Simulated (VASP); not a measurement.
Runs of VASP 6.6.1 on CsBr. The structure is that of space group Fm-3m (No. 225), or close to it. The cells are those of the table. 

```tsv
level	cell	gap on the mesh (eV)	pressure (GPa)
PBE+D3(BJ)	a = 5.177 Å, angles 60.0°, 2 atoms	(b)	-0.2
PBE+D4	a = 5.159 Å, angles 60.0°, 2 atoms	(a)	0.0
PBE+D3(BJ)	a = 5.138 Å, angles 60.0°, 2 atoms	4.39	0.0
PBE	a = 5.224 Å, angles 60.0°, 2 atoms	4.26	0.0
PBE+D3(BJ)	a = 5.146 Å, angles 60.0°, 2 atoms	4.38	0.0
```

Alike in all rows: task single point; potentials or basis VASP PAW PBE potentials, release 64 (Cs_sv, Br); no spin polarisation; k mesh 6 × 6 × 6; cutoff (eV) 500; smearing fermi-dirac 0.05 eV.

**Question.** Estimate the missing entries.

**Answer.** (a) 4.36; (b) 4.33.

Caveats: spin-orbit coupling is left out, which moves the levels of the heavy elements; three body term missing (some runs).

A k mesh can miss the band edges, and the runs leave out spin-orbit coupling on Br, Cs.

Wall time of the runs with 2 atoms in the input: PBE+D3(BJ) single point (3 runs), 50 to 55 s each; PBE single point, 54 s; PBE+D4 single point, 55 s. They ran on one MPI rank of Intel Xeon 8259CL. This isn't a like-for-like benchmark. The hosts were shared, so the times are rough.
